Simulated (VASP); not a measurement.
SnPt3, 4 atoms in the cell. Symmetry: Pm-3m, No. 221, cubic system. The conventional cell has a = 3.971 Å, b = 3.971 Å, c = 3.971 Å, α = 90.00°, β = 90.00°, γ = 90.00°. Sn (site symmetry m-3m) has 12 Pt at 2.81 Å within 3.7 Å. Pt (site symmetry 4/mmm) has 4 Sn at 2.81 Å and 8 Pt at 2.81 Å within 3.7 Å. 

| Item | Value |
| --- | --- |
| Program | VASP 6.6.1 |
| Task | single point |
| Functional | r2SCAN |
| Potentials or basis | VASP PAW PBE potentials, release 64 (Sn_d, Pt) |
| Cutoff | 520 eV |
| k mesh | 8 × 8 × 8 |
| Occupations | fermi-dirac, width 0.1 eV |
| Spin | no spin polarisation |
| Dipole correction | no |
| Further INCAR settings | ALGO = Normal; EDIFF = 1e-06; NBANDS = 30 |

Potentials or basis: VASP PAW PBE potentials, release 64 (Sn_d, Pt).

The run is started by

```console
$ cat potpaw_PBE.64/Sn_d/POTCAR potpaw_PBE.64/Pt/POTCAR > POTCAR
$ cp INCAR.step1 INCAR
$ mpirun -np 1 vasp_std > vasp.out
$ cp INCAR.step2 INCAR
$ mpirun -np 1 vasp_std > vasp.out
```

Hardware: 1 thread of Intel(R) Xeon(R) 6975P-C (Granite Rapids), with other jobs on the host.

Problem. Estimate the wall time of this run.

Solution. Wall time 89 s on 1 thread of Intel(R) Xeon(R) 6975P-C (Granite Rapids) (shared host), peak memory 0.2 GiB. Counts: k points 35.
